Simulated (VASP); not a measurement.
ZnCl: relaxation of cell and atoms with PBE

Crystal: ZnCl.

```
CELL_PARAMETERS angstrom
0.00000 3.06855 3.06855
3.06855 0.00000 3.06855
3.06855 3.06855 0.00000
ATOMIC_POSITIONS crystal
Zn 0.00000 0.00000 0.00000
Cl 0.25000 0.25000 0.25000
```

```
Program                : VASP 6.6.1
Task                   : relaxation of cell and atoms
Functional             : PBE
Potentials or basis    : VASP PAW PBE potentials, release 64 (Zn, Cl)
Cutoff                 : 600 eV
k mesh                 : 16 × 16 × 16
Occupations            : gaussian, width 0.1 eV
Spin                   : no spin polarisation
Dipole correction      : no
Further INCAR settings : ALGO = Normal; EDIFF = 1e-06; IBRION = 2; EDIFFG = -0.01; NSW = 100; ISIF = 3
```

```
Relaxed volume                        : 29.32 Å³/atom
Relaxed cell                          : a = 4.361 Å, b = 4.361 Å, c = 4.361 Å, α = 60.00°, β = 60.00°, γ = 60.00°
Space group after relaxing (to 0.1 Å) : F-43m (No. 216)
Energy gained by relaxing             : 0.5 meV/atom
Ionic steps                           : 4
Pressure after relaxing               : 0.1 GPa
Band gap on the k mesh                : zero (an odd number of electrons rules out a gap without spin polarisation)
```

The path:
```
step  energy change (eV)  largest force (eV/Å)  pressure (GPa)  volume (Å³)
   1              0.0000                0.0000            0.35        57.79
   2             -0.0008                0.0000            0.10        58.31
   3             -0.0009                0.0000            0.13        58.42
   4             -0.0010                0.0000            0.05        58.63
```

Final structure:
```
CELL_PARAMETERS angstrom
0.00000 3.08345 3.08345
3.08345 0.00000 3.08345
3.08345 3.08345 0.00000
ATOMIC_POSITIONS crystal
Zn 0.00000 0.00000 0.00000
Cl 0.25000 0.25000 0.25000
```

Levels at points of the mesh, in eV from the Fermi level:
```tsv
k point	band 6	band 7	band 8	band 9	band 10	band 11	band 12	band 13
(0.00, 0.00, 0.00)	-7.23	-4.13	-4.13	-4.13	-2.52	4.27	4.27	4.27
(0.50, 0.00, 0.00)	-7.19	-6.35	-4.43	-4.43	-0.52	3.50	4.62	4.62
(0.50, 0.50, 0.00)	-7.19	-6.15	-4.91	-4.91	0.48	1.61	5.79	6.32
```

Run time: 3.4 min on 1 thread of Intel Xeon 8481C (shared host), peak memory 0.32 GiB.

Caveat: an odd number of electrons without spin polarisation forces a metal; a magnetic or distorted state may lie lower.
